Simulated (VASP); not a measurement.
**Pt: single point with PBE**

Crystal: Pt.

```
CELL_PARAMETERS angstrom
0.00000 1.98594 1.98594
1.98594 0.00000 1.98594
1.98594 1.98594 0.00000
ATOMIC_POSITIONS crystal
Pt 0.00000 0.00000 0.00000
```

* Program: VASP 6.6.1
* Task: single point
* Functional: PBE
* Potentials or basis: VASP PAW PBE potentials, release 64 (Pt)
* Cutoff: 520 eV
* k mesh: 19 × 19 × 19
* Occupations: fermi-dirac, width 0.1 eV
* Spin: no spin polarisation

The pressure is -0.5 GPa and the band gap on the k mesh is zero (bands 5 and 6 overlap by 2.06 eV).

Levels at points of the mesh, in eV from the Fermi level:
```
           k point  band 3  band 4  band 5  band 6  band 7  band 8
(0.00, 0.00, 0.00)   -3.56   -3.56   -1.54   -1.54   14.74   19.49
```

Run time: 44 s on 1 thread of AMD EPYC (Zen 3), with other jobs on the host, peak memory 0.14 GiB.

Caveat: spin-orbit coupling is left out, which moves the levels of the heavy elements.
